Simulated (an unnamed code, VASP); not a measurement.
# One calculation of TiO2, two programs

INCAR

```
ALGO = Normal ; DIPOL = 0.5 0.5 0.500
EDIFF = 1E-6 ; ENCUT = 520
GGA = PE ; GGA_COMPAT = False
IDIPOL = 3 ; ISIF = 2
ISMEAR = 0 ; IVDW = 12
LASPH = True ; LCHARG = False
LDIPOL = True ; LREAL = False
LWAVE = False ; NBANDS = 19
NELM = 120 ; NELMDL = -8
PREC = Accurate ; SIGMA = 0.02
```

File KPOINTS:

```
k-points
0
Gamma
  9 9 1
```

Contents of POSCAR:

```
TiO2
1.0
    2.9770000000      0.0000000000      0.0000000000
   -1.4885000000      2.5781576271      0.0000000000
    0.0000000000      0.0000000000     32.0000000000
Ti O
1 2
Direct
    0.0000000000      0.0000000000      0.5000000000
    0.3333333333      0.6666666667      0.5309375000
    0.6666666667      0.3333333333      0.4690625000
```

Input for the unnamed code:

```yaml
crystal:
  lattice:
    - [2.977, 0.0, 0.0]
    - [-1.4885, 2.5781576271, 0.0]
    - [0.0, 0.0, 32.0]
  atoms:
    - { symbol: Ti, position: [0.0, 0.0, 0.5] }
    - { symbol: O, position: [0.3333333333, 0.6666666667, 0.5309375] }
    - { symbol: O, position: [0.6666666667, 0.3333333333, 0.4690625] }
  periodic: [true, true, false]
basis:
  ecutwfc: 420
kpoints:
  mp_grid: { grid: [9, 9, 1] }
hamiltonian:
  xc: pbe
  pseudopotentials: { kind: paw, paw: { folder: soft_1 } }
  dispersion: d3bj
scf:
  occupations: { method: gaussian, width: 0.02 }
output:
  forces: true
  stress: true
  eigenvalues: true
```

Alike in both runs: task single point; functional PBE; dispersion D3(BJ); k mesh 9 × 9 × 1; occupations gaussian, width 0.02 eV; no spin polarisation.

```csv
,VASP,unnamed code
version,VASP 6.6.1,unnamed code
potentials or method,"VASP PAW PBE potentials, release 64 (Ti_sv, O), cutoff 520 eV","scalar-relativistic, plane waves, PAW"
valence electrons in the cell,24,24
```

|  | VASP | unnamed code | unnamed code less VASP |
| --- | --- | --- | --- |
| gap on the k mesh at the Fermi level (eV) | 2.75 | 2.77 | +0.022 |
| least direct gap on the mesh (eV) | 2.85 | 2.87 | +0.016 |
| rms of the force components (eV/Å) | 0.166 | 0.193 | +0.0271 |

Atom by atom the forces differ by 0.027 eV/Å (rms over components).

Run times:

- unnamed code: 2.3 s of wall time on 1 thread of an Intel Xeon 6975P-C (Granite Rapids), started by `dft run input.yaml --threads 1 --pin off --max-ram 3072MiB --backend cpu --events-out ev --progress --plain --runs-dir out`.

Each time is that of a single run on a host shared with other jobs, which can slow it. A time includes anything else that the run computed. The unnamed code was a development build.
